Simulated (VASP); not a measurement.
Set up this calculation in VASP 6.6.1, as the native input.

```
Task                   : electric field gradients
Functional             : PBEsol
Potentials or basis    : VASP PAW PBE potentials, release 64 (Mg, Se)
Cutoff                 : 520 eV
k mesh                 : 7 × 7 × 4
Occupations            : fermi-dirac, width 0.01 eV
Spin                   : no spin polarisation
Dipole correction      : no
Further INCAR settings : ALGO = Normal; EDIFF = 1e-08; NBANDS = 16
```

The structure of MgSe lies in POSCAR:

```
MgSe
1.0
    4.1352906406      0.0000000000      0.0000000000
   -2.0676453203      3.5812667468      0.0000000000
    0.0000000000      0.0000000000      6.6775620933
Mg Se
2 2
Direct
    0.6666666667      0.3333333333      0.4983122400
    0.3333333333      0.6666666667      0.9983122400
    0.6666666667      0.3333333333      0.8766877600
    0.3333333333      0.6666666667      0.3766877600
```

This cell differs from its parent crystal: volume scaled by 0.94.

These files were run (other wordings do the same):

INCAR

```
  ALGO = Normal
  EDIFF = 1E-8
  ENCUT = 520
  GGA = PS
  GGA_COMPAT = F
  ISIF = 2
  ISMEAR = -1
  LASPH = T
  LCHARG = F
  LEFG = T
  LREAL = F
  LWAVE = F
  NBANDS = 16
  NELM = 120
  PREC = Accurate
  SIGMA = 0.01
```

KPOINTS

```
k-points
0
Gamma
  7 7 4
```

Potentials or basis: VASP PAW PBE potentials, release 64 (Mg, Se).

Launch:

```sh
$ cat potpaw_PBE.64/Mg/POTCAR potpaw_PBE.64/Se/POTCAR > POTCAR
$ mpirun -np 1 vasp_std > vasp.out
```

It gave:

| Item | Value |
| --- | --- |
| Pressure | 3.0 GPa |
| Largest force | 0.020 eV/Å |
| Band gap on the k mesh | 2.79 eV, direct |

Caveat: without QUAD_EFG the Cq values of the log hold for a quadrupole moment of 1 mb, not for the nuclei; the PAW data sets were made with another functional, which shifts forces and pressure a little.

Run time: 28 s on 1 thread of Intel(R) Xeon(R) Platinum 8488C (Sapphire Rapids), with other jobs on the host, peak memory 0.23 GiB.
